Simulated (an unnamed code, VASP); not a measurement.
Mn3Si: VASP beside the unnamed code

```xyz
4
Lattice="0.0000 2.9171 2.9171 2.9171 0.0000 2.9171 2.9171 2.9171 0.0000" Properties=species:S:1:pos:R:3 pbc="T T T"
Mn    4.3757    4.3757    4.3757
Mn    1.4586    1.4586    1.4586
Mn    2.9171    2.9171    2.9171
Si    0.0000    0.0000    0.0000
```

Change from the starting cell: volume scaled by 1.06.

Alike in both runs: task single point; functional PBEsol; k mesh 8 × 8 × 8; occupations fermi-dirac, width 0.05 eV; collinear spin.

|  | VASP | unnamed code |
| --- | --- | --- |
| version | VASP 6.6.1 | unnamed code |
| potentials or method | VASP PAW PBE potentials, release 64 (Mn_pv, Si), cutoff 540 eV | all-electron LAPW, scalar-relativistic |

|  | VASP | unnamed code | unnamed code less VASP |
| --- | --- | --- | --- |
| gap on the k mesh at the Fermi level (eV) | none | none | - |
| pressure (GPa) | -23.6 | -23.9 | -0.28 |
| net moment per atom (μB) | 0.25 | 0.25 | 0.000 |
| size of the moment on the site where the two differ most (μB) | 0.98 | 0.97 | -0.006 |

VASP's potentials were made for PBE, not for PBEsol. Site moments also hang on the region over which each program counts them. A gap of «none» marks a metal or a gap that the smearing closes. The unnamed code ran all-electron here, and VASP with PAW potentials.

Run times:

|  | VASP | unnamed code |
| --- | --- | --- |
| wall time | not given | 15 s |
| run on | 4 cores (one MPI rank each) | 4 threads |
| processor | Intel Xeon Platinum 8488C (Sapphire Rapids) | Intel Xeon 6975P-C (Granite Rapids) |
| launch command | `mpirun -np 4 vasp_std > vasp.out` | `dft run input.yaml --threads 4 --pin off --max-ram 12288MiB --backend cpu --events-out ev --progress --plain --runs-dir out` |

Each time is that of a single run on a shared host, so it is rough. A time includes anything else that the run computed. The unnamed code was a development build.
